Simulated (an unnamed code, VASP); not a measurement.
**Two plane-wave programs on AlP**

```
CELL_PARAMETERS angstrom
0.00000 2.82156 2.82156
2.82156 0.00000 2.82156
2.82156 2.82156 0.00000
ATOMIC_POSITIONS crystal
Al 0.00000 0.00000 0.00000
P 0.75000 0.75000 0.75000
```

Alike in both runs: task single point; functional LDA; k mesh 10 × 10 × 10; occupations gaussian, width 0.05 eV; no spin polarisation.

```csv
,VASP,unnamed code
version,VASP 6.6.1,unnamed code
potentials or method,"VASP PAW LDA potentials, release 64 (Al, P), cutoff 500 eV","scalar-relativistic, plane waves, PAW"
valence electrons in the cell,8,8
```

The unnamed code gave:

- gap on the k mesh at the Fermi level (eV): 1.62
- least direct gap on the mesh (eV): 2.28
- pressure (GPa): -8.0

Question: Which values does VASP return?

Answer: gap on the k mesh at the Fermi level (eV): 1.61; least direct gap on the mesh (eV): 2.30; pressure (GPa): -8.0.

LDA's correlation is that of Perdew and Zunger in VASP and of Perdew and Wang (1992) in the unnamed code.

Run times:

|  | VASP | unnamed code |
| --- | --- | --- |
| wall time | not given | 2.2 s |
| run on | 1 core | 1 thread |
| processor | Intel Xeon 6975P-C (Granite Rapids) | Arm Neoverse V2 |
| launch command | `mpirun -np 1 vasp_std > vasp.out` | `dft run input.yaml --threads 1 --pin off --max-ram 2048MiB --backend cpu --events-out ev --progress --plain --runs-dir out` |

Each time is that of a single run on a host shared with other jobs, which can slow it. A time includes anything else that the run computed. The unnamed code was a development build. These times show the scale of the cost.
